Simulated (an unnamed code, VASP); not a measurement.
**One calculation of CaF2, two programs**

Contents of INCAR:

```
SYSTEM = CaF2
  PREC = Accurate
  ENCUT = 600
  EDIFF = 1E-6
  ISMEAR = 0
  SIGMA = 0.05
  LREAL = .False.
  LASPH = .True.
  NELM = 120
  ALGO = Normal
  ISIF = 2
  LWAVE = .False.
  LCHARG = .False.
  GGA = PS
  NBANDS = 19
  GGA_COMPAT = .False.
```

Contents of KPOINTS:

```
regular mesh
0
Gamma
  8 8 8
  0 0 0
```

The input POSCAR:

```
CaF2
1.0
    3.9583012000      0.0000000000      0.0000000000
    0.0000000000      3.9583012000      0.0000000000
    0.0000000000      0.0000000000      2.7124945175
Ca F
1 2
Direct
    0.0000000000      0.0000000000      0.5000000000
    0.0000000000      0.5000000000      0.0000000000
    0.5000000000      0.0000000000      0.0000000000
```

Input for the unnamed code:

```yaml
crystal:
  lattice:
    - [3.9583012, 0.0, 0.0]
    - [0.0, 3.9583012, 0.0]
    - [0.0, 0.0, 2.7124945175]
  atoms:
    - { symbol: Ca, position: [0.0, 0.0, 0.5] }
    - { symbol: F, position: [0.0, 0.5, 0.0] }
    - { symbol: F, position: [0.5, 0.0, 0.0] }
basis:
  ecutwfc: 420
kpoints:
  mp_grid: { grid: [8, 8, 8] }
hamiltonian:
  xc: pbesol
scf:
  occupations: { method: gaussian, width: 0.05 }
output:
  forces: true
  stress: true
  eigenvalues: true
```

Alike in both runs: task single point; functional PBEsol; k mesh 8 × 8 × 8; occupations gaussian, width 0.05 eV; no spin polarisation.

```csv
,VASP,unnamed code
version,VASP 6.6.1,unnamed code
potentials or method,"VASP PAW PBE potentials, release 64 (Ca_sv, F), cutoff 600 eV","scalar-relativistic, plane waves, PAW"
valence electrons in the cell,24,24
```

|  | VASP | unnamed code | unnamed code less VASP |
| --- | --- | --- | --- |
| gap on the k mesh at the Fermi level (eV) | 4.59 | 4.60 | +0.013 |
| least direct gap on the mesh (eV) | 4.93 | 4.94 | +0.014 |
| pressure (GPa) | -2.8 | -3.0 | -0.19 |
| traceless stress, the component that is largest in VASP (GPa) | 20.15 | 20.04 | -0.108 |

VASP's potentials were made for PBE, not for PBEsol. The functional is the same, so the differences come from potentials, cutoffs and numerics.

Run times:

- unnamed code: 3.5 s of wall time on 1 thread (processor not recorded), started by `dft run input.yaml --threads 1 --pin off --max-ram 1228MiB --backend cpu --events-out ev --progress --plain --runs-dir out`.

Each time is that of a single run on a shared host, so it is rough. A run may also have computed things that aren't shown. The unnamed code was a development build.
